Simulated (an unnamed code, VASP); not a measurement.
## Two plane-wave programs on WS2

```
W S
1.0
    -1.57900   -2.73491    0.00000
     1.57900   -2.73491    0.00000
    -0.47370   -0.82047   18.48999
W S
3 6
Direct
  0.78715 0.00000 0.70950
  0.32048 0.33333 0.04283
  0.55382 0.66667 0.37617
  0.86206 0.00000 0.45980
  0.09539 0.33333 0.79313
  0.62873 0.66667 0.12647
  0.91285 0.00000 0.29050
  0.14618 0.33333 0.62383
  0.37952 0.66667 0.95717
```

Alike in both runs: task single point; functional PBEsol; k mesh 10 × 10 × 2; occupations gaussian, width 0.05 eV; no spin polarisation.

```csv
,VASP,unnamed code
version,VASP 6.6.1,unnamed code
potentials or method,"VASP PAW PBE potentials, release 64 (W_sv, S)","scalar-relativistic, plane waves, PAW"
plane-wave cutoff (eV),520,420
valence electrons in the cell,78,78
```

VASP gave:

* gap on the k mesh at the Fermi level (eV): 0.11
* least direct gap on the mesh (eV): 0.55
* pressure (GPa): 7.6
* traceless stress, the component that is largest in VASP (GPa): 11.10
* rms of the force components (eV/Å): 3.016

Problem. Which values does the unnamed code return?

Solution. gap on the k mesh at the Fermi level (eV): 0.11; least direct gap on the mesh (eV): 0.54; pressure (GPa): 7.5; traceless stress, the component that is largest in VASP (GPa): 11.16; rms of the force components (eV/Å): 3.034.

VASP's potentials were made for PBE, not for PBEsol. Atom by atom the forces differ by 0.020 eV/Å (rms over components). With one functional, cell and mesh, what is left measures potentials, basis and numerics.

Spin-orbit coupling is off throughout.

Cost of the runs:

|  | VASP | unnamed code |
| --- | --- | --- |
| wall time | not given | 41 s |
| run on | 1 core | 2 threads |
| processor | AMD EPYC 9R45 (Zen 5) | Intel Xeon at 2.7 GHz |
| launch command | `mpirun -np 1 vasp_std > vasp.out` | `dft run input.yaml --threads 2 --pin off --max-ram 5120MiB --backend cpu --events-out ev --progress --plain --runs-dir out` |

Each run was timed once on a shared host, so it is rough. A time includes anything else that the run computed. The unnamed code was a development build. These times show the scale of the cost.
